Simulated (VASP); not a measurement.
# Co (P6_3/mmc) in VASP: notebook

The runs below take Co through single point, with LDA.

Program: VASP 6.6.1. These are calculated values, not measurements. Logs are shortened: lines on timing, memory, paths and dates and some standing lists are left out, and cuts for length are marked.

### 1 The cell of the first run

Symmetry: P6_3/mmc, No. 194, hexagonal system. The conventional cell has a = 2.427 Å, b = 2.427 Å, c = 3.923 Å, α = 90.00°, β = 90.00°, γ = 120.00°. Co (site symmetry -6m2) has 12 Co at 2.41 to 2.43 Å within 3.2 Å.

### 2 Single point, LDA, collinear spin, ferromagnetic start

INCAR

```
SYSTEM = Co
  ALGO = Normal
  EDIFF = 1E-6
  ENCUT = 690
  GGA_COMPAT = .FALSE.
  ISIF = 2
  ISMEAR = 1
  ISPIN = 2
  LASPH = .TRUE.
  LCHARG = .FALSE.
  LMAXMIX = 4
  LORBIT = 11
  LREAL = .FALSE.
  LWAVE = .FALSE.
  MAGMOM = 1.558 1.558
  NBANDS = 28
  NELM = 200
  PREC = Accurate
  SIGMA = 0.6
```

KPOINTS

```
k-points
0
G
  15 15 8
  0 0 0
```

POSCAR

```
Co
1.0
    2.4273810165      0.0000000000      0.0000000000
   -1.2136905082      2.1021736250      0.0000000000
    0.0000000000      0.0000000000      3.9230481332
Co
2
Direct
    0.3333333333      0.6666666667      0.2500000000
    0.6666666667      0.3333333333      0.7500000000
```

Potentials or basis: VASP PAW LDA potentials, release 64 (Co_sv).

Run with:

```bash
cat potpaw_LDA.64/Co_sv/POTCAR > POTCAR
mpirun -np 1 vasp_std > vasp.out
```

OUTCAR:

```text
SYSTEM = Co
   EDIFF = 1E-6
   ENCUT = 690
   ISIF = 2
   ISMEAR = 1
   ISPIN = 2
   LASPH = .TRUE.
   LORBIT = 11
   LREAL = .FALSE.
   NELM = 200
   PREC = Accurate

 ion  position               nearest neighbor table
   1  0.333  0.667  0.250-   2 2.41   2 2.41   2 2.41   2 2.41   2 2.41   2 2.41
   2  0.667  0.333  0.750-   1 2.41   1 2.41   1 2.41   1 2.41   1 2.41   1 2.41

  LATTYP: Found a hexagonal cell.
 ALAT       =     2.4273810165
 C/A-ratio  =     1.6161649558

  Lattice vectors:

 A1 = (   2.4273810165,   0.0000000000,   0.0000000000)
 A2 = (  -1.2136905082,   2.1021736250,   0.0000000000)
 A3 = (   0.0000000000,   0.0000000000,   3.9230481332)

Analysis of symmetry for initial positions (statically):
=====================================================================
 Subroutine PRICEL returns:
 Original cell was already a primitive cell.

 Routine SETGRP: Setting up the symmetry group for a
 hexagonal supercell.

 Subroutine GETGRP returns: Found 24 space group operations
 (whereof 12 operations were pure point group operations)
 out of a pool of 24 trial point group operations.

The static configuration has the point symmetry D_3d.
 The point group associated with its full space group is D_6h.

Analysis of symmetry for dynamics (positions and initial velocities):
=====================================================================
 Subroutine PRICEL returns:
 Original cell was already a primitive cell.

 Routine SETGRP: Setting up the symmetry group for a
 hexagonal supercell.

 Subroutine GETGRP returns: Found 24 space group operations
 (whereof 12 operations were pure point group operations)
 out of a pool of 24 trial point group operations.

The dynamic configuration has the point symmetry D_3d.
 The point group associated with its full space group is D_6h.

Analysis of structural, dynamic, and magnetic symmetry:
=====================================================================
 Subroutine PRICEL returns:
 Original cell was already a primitive cell.

 Routine SETGRP: Setting up the symmetry group for a
 hexagonal supercell.

 Subroutine GETGRP returns: Found 24 space group operations
 (whereof 12 operations were pure point group operations)
 out of a pool of 24 trial point group operations.

The overall configuration has the point symmetry D_3d.
 The point group associated with its full space group is D_6h.

 Subroutine INISYM returns: Found 24 space group operations
 (whereof 12 operations are pure point group operations),
 and found     1 'primitive' translations

[... 110 lines left out ...]
   EFERMI_NEDOS =   21; number of points for ismear=-14 and -15
   IALGO  =     38    algorithm
   IMIX   =      4    mixing-type and parameters
     AMIX     =   0.40;   BMIX     =  1.00
     AMIX_MAG =   1.60;   BMIX_MAG =  1.00
  volume/ion in A,a.u.               =      10.01        67.55
  Fermi-wavevector in a.u.,A,eV,Ry     =   1.953250  3.691107 51.908730  3.815184
  Thomas-Fermi vector in A             =   2.980113
   LORBIT       =     11    0 simple, 1 ext, 2 COOP (PROOUT), +10 PAW based schemes
   GGA     = CA    functional components
   LHFCALC =     F    Hartree Fock is set to
   AEXX    =    0.0000 exact exchange contribution
   IVDW    =     0    specifies the selected vdW correction
   LEPSILON=     F    determine dielectric tensor
   LRPA    =     F    only Hartree local field effects (RPA)
 spin polarized calculation
 Methfessel and Paxton  Order N= 1 SIGMA  =   0.60
  energy-cutoff  :      690.00
  volume of cell :       20.02
 maximum number of plane-waves:       839
 NGX is ok and might be reduce to    24

 number of electron      33.9999978 magnetization       2.7750681

 Free energy of the ion-electron system (eV)
  ---------------------------------------------------
  ext. energy  EPLUGINS =         0.00000000
  ---------------------------------------------------
  free energy    TOTEN  =       -16.32657124 eV

  energy without entropy =      -16.37177179  energy(sigma->0) =      -16.34163809

 E-fermi :  12.8466     XC(G=0): -14.8431

 val. band max:       12.8431198567   @ k =   0.2667   0.0000   0.0000
 cond. band min:      12.8531281295   @ k =   0.3333   0.0667   0.1250
 fundamental gap:      0.0100082727
 Fermi energy:        12.8466148000

 spin component 1

 k-point     1 :       0.0000    0.0000    0.0000
  band No.  band energies     occupation
      1     -82.0130      1.00000
      2     -81.9272      1.00000
      3     -46.0313      1.00000
      4     -45.6403      1.00000
      5     -45.6403      1.00000
      6     -45.5767      1.00000
[... 733 lines left out ...]
     27      33.3706      0.00000
     28      42.9983      0.00000

 [... further k-points ...]

 spin component 2

 k-point     1 :       0.0000    0.0000    0.0000
  band No.  band energies     occupation
      1     -80.3813      1.00000
      2     -80.2906      1.00000
      3     -44.4640      1.00000
      4     -44.0584      1.00000
      5     -44.0584      1.00000
      6     -43.9899      1.00000
[... 733 lines left out ...]
     27      33.7394      0.00000
     28      43.3724      0.00000

 [... further k-points ...]
[... 5 lines left out ...]
  --------------------------------------------------------------------------------------
  -------------------------------------------------------------------------------------
  Total       -0.3874572     -0.3874572     -0.5016140     -0.0000000     -0.0000000      0.0000000
  in kB      -31.0101686    -31.0101686    -40.1467207     -0.0000000     -0.0000000      0.0000000
  external PRESSURE =     -34.0556860 kB  Pullay stress =       0.0000000 kB

 VOLUME and BASIS-vectors are now :
 -----------------------------------------------------------------------------
  energy-cutoff  :      690.00
  volume of cell :       20.02
      direct lattice vectors                 reciprocal lattice vectors
     2.427381017  0.000000000  0.000000000     0.411966639  0.237849050  0.000000000
    -1.213690508  2.102173625  0.000000000     0.000000000  0.475698100  0.000000000
     0.000000000  0.000000000  3.923048133     0.000000000  0.000000000  0.254903831

 POSITION                                       TOTAL-FORCE (eV/Angst)
 -----------------------------------------------------------------------------------
     -0.00000      1.40145      0.98076        -0.000000      0.000000      0.000000
      1.21369      0.70072      2.94229         0.000000      0.000000      0.000000
 -----------------------------------------------------------------------------------
    total drift:                               -0.000000      0.000000     -0.000000

  FREE ENERGIE OF THE ION-ELECTRON SYSTEM (eV)
  ---------------------------------------------------
  free  energy   TOTEN  =       -16.3265712446 eV

  energy  without entropy=      -16.3717717947  energy(sigma->0) =      -16.34163809

 total charge

# of ion       s       p       d       tot
------------------------------------------
    1        2.264   6.139   6.732  15.135
    2        2.264   6.139   6.732  15.135
--------------------------------------------------
tot          4.528  12.278  13.465  30.271

 magnetization (x)

# of ion       s       p       d       tot
------------------------------------------
    1       -0.005  -0.010   1.433   1.418
    2       -0.005  -0.010   1.433   1.418
--------------------------------------------------
tot         -0.009  -0.021   2.866   2.836
```

OSZICAR:

```text
N       E                     dE             d eps       ncg     rms          rms(c)
DAV:   1     0.613072224411E+03    0.61307E+03   -0.22012E+04 21192   0.497E+03
DAV:   2     0.252257871865E+02   -0.58785E+03   -0.56182E+03 23180   0.104E+03
DAV:   3    -0.183600899688E+02   -0.43586E+02   -0.42385E+02 23024   0.287E+02
DAV:   4    -0.189519991843E+02   -0.59191E+00   -0.59131E+00 22184   0.291E+01
DAV:   5    -0.189812865482E+02   -0.29287E-01   -0.29287E-01 20756   0.631E+00    0.179E+01
DAV:   6    -0.170033374274E+02    0.19779E+01   -0.11259E+01 19916   0.109E+02    0.131E+01
DAV:   7    -0.163486105806E+02    0.65473E+00   -0.22635E+00 19264   0.463E+01    0.411E+00
DAV:   8    -0.163355252653E+02    0.13085E-01   -0.54241E-02 22728   0.353E+00    0.170E+00
DAV:   9    -0.163273870296E+02    0.81382E-02   -0.39643E-03 24868   0.179E+00    0.546E-01
DAV:  10    -0.163265579962E+02    0.82903E-03   -0.19039E-03 21204   0.148E+00    0.110E-01
DAV:  11    -0.163265674616E+02   -0.94655E-05   -0.43597E-05 20168   0.111E-01    0.523E-02
DAV:  12    -0.163265712794E+02   -0.38177E-05   -0.32280E-06 19276   0.398E-02    0.790E-03
DAV:  13    -0.163265712446E+02    0.34769E-07   -0.27753E-07  9048   0.177E-02
   1 F= -.16326571E+02 E0= -.16341638E+02  d E =0.452006E-01  mag=     2.7750
```

Wall time 1.9 min (1 thread of Intel Xeon 6975P-C (Granite Rapids), shared host); peak memory 0.25 GiB.

Results:

* Free energy: -16.3266 eV
* Pressure: -3.4 GPa
* Net moment: 2.78 μB per cell
* Site moments: Co +1.42 μB
* Valence electrons inside the program's atomic spheres: Co 15.13

Stress tensor (GPa, compression positive):
```
-3.10  0.00  0.00
 0.00 -3.10  0.00
 0.00  0.00 -4.01
```

Levels at points of the mesh, in eV from the Fermi level:
Spin up:
```csv
k point,band 15,band 16,band 17,band 18,band 19,band 20,band 21,band 22
"(0.00, 0.00, 0.00)",-2.16,-1.75,-1.75,-0.47,-0.47,-0.15,7.20,22.54
"(0.00, 0.00, 0.50)",-2.61,-2.61,-0.83,-0.83,-0.83,-0.83,15.95,15.95
```
Spin down:
```tsv
k point	band 12	band 13	band 14	band 15	band 16	band 17	band 18	band 19	band 20	band 21
(0.00, 0.00, 0.00)	-1.25	-1.25	-0.84	-0.84	-0.37	-0.37	-0.01	1.00	1.00	8.08
(0.00, 0.00, 0.50)	-1.84	-1.32	-1.32	-1.32	-1.32	0.62	0.62	0.62	0.62	16.44
```

Caveat: the cell stands under tension; so wide a smearing shifts energies and pressures.

### 3 Single point, LDA, collinear spin, ferromagnetic start

INCAR

```
SYSTEM = Co
  PREC = Accurate
  ENCUT = 690
  EDIFF = 1E-6
  ISMEAR = 1
  SIGMA = 0.01
  LREAL = .False.
  LASPH = .True.
  NELM = 200
  ALGO = Normal
  ISIF = 2
  LWAVE = .False.
  LCHARG = .False.
  ISPIN = 2
  MAGMOM = 1.558 1.558
  LORBIT = 11
  LMAXMIX = 4
  GGA = CA
  NBANDS = 28
  GGA_COMPAT = .False.
```

KPOINTS

```
Automatic mesh
0
Gamma
  15 15 8
  0 0 0
```

POSCAR is that of step 2.

Potentials or basis: VASP PAW LDA potentials, release 64 (Co_sv).

Run with:

```bash
cat potpaw_LDA.64/Co_sv/POTCAR > POTCAR
mpirun -np 1 vasp_std > vasp.out
```

OUTCAR:

```text
SYSTEM = Co
   PREC = Accurate
   ENCUT = 690
   EDIFF = 1E-6
   ISMEAR = 1
   LREAL = .False.
   LASPH = .True.
   NELM = 200
   ISIF = 2
   ISPIN = 2
   LORBIT = 11
   GGA = CA

 ion  position               nearest neighbor table
   1  0.333  0.667  0.250-   2 2.41   2 2.41   2 2.41   2 2.41   2 2.41   2 2.41
   2  0.667  0.333  0.750-   1 2.41   1 2.41   1 2.41   1 2.41   1 2.41   1 2.41

  LATTYP: Found a hexagonal cell.
 ALAT       =     2.4273810165
 C/A-ratio  =     1.6161649558

  Lattice vectors:

 A1 = (   2.4273810165,   0.0000000000,   0.0000000000)
 A2 = (  -1.2136905082,   2.1021736250,   0.0000000000)
 A3 = (   0.0000000000,   0.0000000000,   3.9230481332)

Analysis of symmetry for initial positions (statically):
=====================================================================
 Subroutine PRICEL returns:
 Original cell was already a primitive cell.

 Routine SETGRP: Setting up the symmetry group for a
 hexagonal supercell.

 Subroutine GETGRP returns: Found 24 space group operations
 (whereof 12 operations were pure point group operations)
 out of a pool of 24 trial point group operations.

The static configuration has the point symmetry D_3d.
[... 938 lines left out ...]
      1     -80.2864      1.00000
      2     -80.1955      1.00000
      3     -44.3727      1.00000
      4     -43.9671      1.00000
      5     -43.9671      1.00000
      6     -43.8985      1.00000
[... 733 lines left out ...]
     27      33.7616      0.00000
     28      43.3960      0.00000

 [... further k-points ...]
[... 5 lines left out ...]
  --------------------------------------------------------------------------------------
  -------------------------------------------------------------------------------------
  Total       -0.0799993     -0.0799993     -0.2358844     -0.0000000      0.0000000     -0.0000000
  in kB       -6.4027512     -6.4027512    -18.8790242     -0.0000000      0.0000000     -0.0000000
  external PRESSURE =     -10.5615089 kB  Pullay stress =       0.0000000 kB

 VOLUME and BASIS-vectors are now :
 -----------------------------------------------------------------------------
  energy-cutoff  :      690.00
  volume of cell :       20.02
      direct lattice vectors                 reciprocal lattice vectors
     2.427381017  0.000000000  0.000000000     0.411966639  0.237849050  0.000000000
    -1.213690508  2.102173625  0.000000000     0.000000000  0.475698100  0.000000000
     0.000000000  0.000000000  3.923048133     0.000000000  0.000000000  0.254903831

 POSITION                                       TOTAL-FORCE (eV/Angst)
 -----------------------------------------------------------------------------------
     -0.00000      1.40145      0.98076         0.000000      0.000000      0.000000
      1.21369      0.70072      2.94229        -0.000000     -0.000000      0.000000
 -----------------------------------------------------------------------------------
    total drift:                               -0.000000      0.000000     -0.000000

  FREE ENERGIE OF THE ION-ELECTRON SYSTEM (eV)
  ---------------------------------------------------
  free  energy   TOTEN  =       -16.3532602640 eV

  energy  without entropy=      -16.3532521775  energy(sigma->0) =      -16.35325757

 total charge

# of ion       s       p       d       tot
------------------------------------------
    1        2.265   6.139   6.732  15.136
    2        2.265   6.139   6.732  15.136
--------------------------------------------------
tot          4.529  12.279  13.465  30.272

 magnetization (x)

# of ion       s       p       d       tot
------------------------------------------
    1       -0.005  -0.011   1.555   1.540
    2       -0.005  -0.011   1.555   1.540
--------------------------------------------------
tot         -0.010  -0.022   3.110   3.079
```

OSZICAR:

```text
N       E                     dE             d eps       ncg     rms          rms(c)
DAV:   1     0.613074466633E+03    0.61307E+03   -0.22012E+04 21192   0.497E+03
DAV:   2     0.252248897851E+02   -0.58785E+03   -0.56177E+03 23180   0.104E+03
DAV:   3    -0.183364303938E+02   -0.43561E+02   -0.42372E+02 23024   0.287E+02
DAV:   4    -0.189280624678E+02   -0.59163E+00   -0.59113E+00 22184   0.291E+01
DAV:   5    -0.189573586080E+02   -0.29296E-01   -0.29296E-01 20756   0.631E+00    0.178E+01
DAV:   6    -0.170266663167E+02    0.19307E+01   -0.11323E+01 19904   0.108E+02    0.137E+01
DAV:   7    -0.163721492320E+02    0.65452E+00   -0.22371E+00 19264   0.460E+01    0.446E+00
DAV:   8    -0.163636228381E+02    0.85264E-02   -0.55326E-02 23244   0.397E+00    0.197E+00
DAV:   9    -0.163533610278E+02    0.10262E-01   -0.46945E-03 24656   0.198E+00    0.652E-01
DAV:  10    -0.163531851441E+02    0.17588E-03   -0.59985E-04 22536   0.590E-01    0.406E-01
DAV:  11    -0.163531817657E+02    0.33784E-05   -0.30854E-04 22708   0.565E-01    0.161E-01
DAV:  12    -0.163532557942E+02   -0.74029E-04   -0.40704E-05 22976   0.200E-01    0.309E-02
DAV:  13    -0.163532583405E+02   -0.25462E-05   -0.56499E-06 17512   0.396E-02    0.255E-02
DAV:  14    -0.163532602343E+02   -0.18939E-05   -0.88402E-07 10148   0.324E-02    0.409E-03
DAV:  15    -0.163532602640E+02   -0.29688E-07   -0.21647E-07  8460   0.126E-02
   1 F= -.16353260E+02 E0= -.16353258E+02  d E =-.808652E-05  mag=     3.0179
```

It took 3.6 min on 1 thread of AMD EPYC 7R43 (Zen 3), shared host; peak memory 0.22 GiB.

Results:

- Free energy: -16.3533 eV
- Pressure: -1.1 GPa
- Net moment: 3.02 μB per cell
- Site moments: Co +1.54 μB
- Valence electrons inside the program's atomic spheres: Co 15.14

Levels at points of the mesh, in eV from the Fermi level:
Spin up:
```csv
k point,band 15,band 16,band 17,band 18,band 19,band 20,band 21,band 22
"(0.00, 0.00, 0.00)",-2.22,-1.82,-1.82,-0.54,-0.54,-0.18,7.16,22.51
"(0.00, 0.00, 0.50)",-2.67,-2.67,-0.89,-0.89,-0.89,-0.89,15.92,15.92
```
Spin down:
| k point | band 13 | band 14 | band 15 | band 16 | band 17 | band 18 |
| --- | --- | --- | --- | --- | --- | --- |
| (0.00, 0.00, 0.00) | -1.20 | -0.79 | -0.79 | -0.32 | -0.32 | -0.02 |
| (0.00, 0.00, 0.50) | -1.27 | -1.27 | -1.27 | -1.27 | 0.68 | 0.68 |

(Continued in part 2 of 2.)
